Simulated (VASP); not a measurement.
Input of a VASP 6.6.1 run:

The input POSCAR:

```
Si3N4
1.0
   -3.2213760741      3.2213760741      3.2213760741
    3.2213760741     -3.2213760741      3.2213760741
    3.2213760741      3.2213760741     -3.2213760741
Si N
6 8
Direct
    0.3750000000      0.2500000000      0.6250000000
    0.6250000000      0.3750000000      0.2500000000
    0.8750000000      0.1250000000      0.7500000000
    0.2500000000      0.6250000000      0.3750000000
    0.7500000000      0.8750000000      0.1250000000
    0.1250000000      0.7500000000      0.8750000000
    0.5000000000      0.0000000000      0.0625071014
    0.5625071014      0.5000000000      0.0000000000
    0.9374928986      0.9374928986      0.9374928986
    0.0000000000      0.5625071014      0.5000000000
    0.4374928986      0.4374928986      0.4374928986
    0.0000000000      0.0625071014      0.5000000000
    0.5000000000      0.0000000000      0.5625071014
    0.0625071014      0.5000000000      0.0000000000
```

INCAR.step1

```
SYSTEM = Si3N4
ALGO = Normal
EDIFF = 1E-5
ENCUT = 520
GGA = PE
ISIF = 2
ISMEAR = 0
KPAR = 4
LASPH = .True.
LREAL = .False.
LWAVE = .True.
NBANDS = 45
NELM = 80
PREC = Accurate
SIGMA = 0.01
```

INCAR.step2

```
SYSTEM = Si3N4
ALGO = Normal
EDIFF = 1E-7
ENCUT = 520
GGA = PE
HFSCREEN = 0.2079
ISIF = 2
ISMEAR = 0
ISTART = 1
KPAR = 4
LASPH = .True.
LCHARG = .True.
LHFCALC = .True.
LREAL = .False.
LVHAR = .True.
LWAVE = .False.
NBANDS = 45
NELM = 80
PREC = Accurate
PRECFOCK = Fast
SIGMA = 0.01
```

The input KPOINTS:

```
k-points
0
Gamma
  4 4 4
  0 0 0
```

Potentials or basis: VASP PAW PBE potentials, release 64 (Si, N).

The run is started by

```bash
$ cat potpaw_PBE.64/Si/POTCAR potpaw_PBE.64/N/POTCAR > POTCAR
$ cp INCAR.step1 INCAR
$ mpirun -np 4 vasp_std > vasp.out
$ cp INCAR.step2 INCAR
$ mpirun -np 4 vasp_std > vasp.out
```

Q: Predict the largest force.

A: 0.005 eV/Å.

Q: What does it give for the band gap on the k mesh?

A: 5.53 eV (least direct gap 5.77 eV).

Q: What does it give for the pressure?

A: -1.6 GPa.

Forces on the atoms (eV/Å):
```
Si   0.000  0.000  0.000
Si   0.000  0.000  0.000
Si   0.000  0.000  0.000
Si   0.000  0.000  0.000
Si   0.000  0.000  0.000
Si   0.000  0.000  0.000
N    0.003  0.003 -0.003
N   -0.003  0.003  0.003
N   -0.003 -0.003 -0.003
N    0.003 -0.003  0.003
N   -0.003 -0.003 -0.003
N    0.003 -0.003  0.003
N    0.003  0.003 -0.003
N   -0.003  0.003  0.003
```

Caveat: the PAW data sets were made with another functional, which shifts forces and pressure a little. A k mesh can miss the band edges.

The HSE06 single point behind this (14 atoms in its input) took 11 min of wall time on 4 MPI ranks of Intel Xeon 6975P-C (Granite Rapids). The host was shared, so the time is rough.
